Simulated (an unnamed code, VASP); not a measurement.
**ZnSe: VASP beside the unnamed code**

```
CELL_PARAMETERS angstrom
3.92270 0.00000 0.00000
0.00000 3.92270 0.00000
0.00000 0.00000 4.62540
ATOMIC_POSITIONS crystal
Zn 0.00000 0.00000 0.00000
Zn 0.50000 0.50000 0.00000
Se 0.00000 0.50000 0.27970
Se 0.50000 0.00000 0.72030
```

Alike in both runs: task single point; functional LDA; k mesh 8 × 8 × 6; occupations gaussian, width 0.05 eV; no spin polarisation.

```csv
,VASP,unnamed code
version,VASP 6.6.1,unnamed code
potentials or method,"VASP PAW LDA potentials, release 64 (Zn, Se), cutoff 520 eV","scalar-relativistic, plane waves, PAW"
valence electrons in the cell,36,56
```

|  | VASP | unnamed code | unnamed code less VASP |
| --- | --- | --- | --- |
| gap on the k mesh at the Fermi level (eV) | 0.92 | 0.93 | +0.003 |
| least direct gap on the mesh (eV) | 0.92 | 0.93 | +0.003 |
| pressure (GPa) | 16.2 | 15.4 | -0.80 |
| traceless stress, the component that is largest in VASP (GPa) | 0.25 | 0.37 | +0.126 |
| rms of the force components (eV/Å) | 0.927 | 0.887 | -0.0404 |

LDA's correlation is that of Perdew and Zunger in VASP and of Perdew and Wang (1992) in the unnamed code. Atom by atom the forces differ by 0.040 eV/Å (rms over components). VASP's potentials hold 36 valence electrons a cell and the unnamed code's 56, so a difference there can come from the potentials and not from the codes.

How long it took:

- unnamed code: 26 s of wall time on 1 thread of an Arm Neoverse N1, started by `dft run input.yaml --threads 1 --pin off --max-ram 2048MiB --backend cpu --events-out ev --progress --plain --runs-dir out`.

Each time is that of a single run on a host shared with other jobs, which can slow it. A time includes anything else that the run computed. The unnamed code was a development build. These times show the scale of the cost.
